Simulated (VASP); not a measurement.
Ti8PN6 (a cell with a defect): single point with PBEsol

System: Ti8PN6 (a cell with a defect).

```xyz
15
Lattice="0.0000 4.2466 4.2466 4.2466 0.0000 4.2466 4.2466 4.2466 0.0000" Properties=species:S:1:pos:R:3 pbc="T T T"
Ti   -0.0493   -0.0600    0.0160
Ti    2.1941    2.1833    0.0160
Ti    2.1535   -0.0195    2.1183
Ti    4.5850    1.7956    2.1760
Ti   -0.0087    2.1427    2.1182
Ti    1.8064    4.5742    2.1757
Ti    2.1776    2.1670    4.2312
Ti    4.2136    4.2030    4.2312
P     3.1955    3.1851    2.0713
N     4.3270    2.0537    4.3283
N     6.3038    4.3234    4.1664
N     2.0643    4.3163    4.3282
N     4.3340    6.2932    4.1662
N     4.1198    4.1091    6.3627
N     6.5181    6.5074    6.3627
```

* Program: VASP 6.6.1
* Task: single point
* Functional: PBEsol
* Potentials or basis: VASP PAW PBE potentials, release 64 (Ti_sv, P, N)
* Cutoff: 520 eV
* k mesh: 4 × 4 × 4
* Occupations: methfessel-paxton, width 0.1 eV
* Spin: no spin polarisation
* Dipole correction: no
* Further INCAR settings: ALGO = Normal; EDIFF = 1e-06; NBANDS = 78

```json
{"Pressure": "17.3 GPa", "Largest force": "0.216 eV/Å", "Band gap on the k mesh": "zero (an odd number of electrons rules out a gap without spin polarisation)"}
```

Forces on the atoms (eV/Å):
```
Ti   0.004  0.004 -0.158
Ti  -0.004 -0.004 -0.158
Ti   0.151 -0.151 -0.006
Ti   0.021 -0.021 -0.031
Ti  -0.152  0.152 -0.006
Ti  -0.038  0.038 -0.030
Ti   0.010  0.009  0.140
Ti  -0.009 -0.010  0.140
P    0.016 -0.016  0.041
N   -0.007  0.007 -0.025
N    0.017 -0.017  0.027
N    0.008 -0.008 -0.021
N   -0.017  0.017  0.031
N    0.027  0.028  0.027
N   -0.028 -0.027  0.027
```

Stress tensor (GPa, compression positive):
```
 27.42 -21.20   0.00
-21.20  27.42   0.00
  0.00   0.00  -2.82
```

Levels at points of the mesh, in eV from the Fermi level:
| k point | band 63 | band 64 | band 65 | band 66 | band 67 | band 68 |
| --- | --- | --- | --- | --- | --- | --- |
| (0.00, 0.00, 0.00) | -0.82 | -0.47 | 0.00 | 0.42 | 0.46 | 0.49 |
| (0.50, 0.00, 0.00) | -0.91 | -0.22 | -0.21 | 0.05 | 0.23 | 0.51 |
| (0.00, 0.50, 0.00) | -0.91 | -0.22 | -0.21 | 0.05 | 0.23 | 0.51 |
| (0.00, 0.00, 0.50) | -0.70 | -0.64 | -0.51 | -0.09 | 0.08 | 0.49 |
| (0.50, 0.50, 0.00) | -1.29 | -1.16 | -0.05 | 0.10 | 0.56 | 0.84 |
| (0.00, 0.50, 0.50) | -0.78 | -0.72 | -0.65 | -0.01 | 0.63 | 0.83 |

Run time: 15 min on 1 thread of Oxide Virtual Turin-like Processor, with other jobs on the host, peak memory 0.41 GiB.

Caveat: the PAW data sets were made with another functional, which shifts forces and pressure a little; an odd number of electrons without spin polarisation forces a metal; a magnetic or distorted state may lie lower.
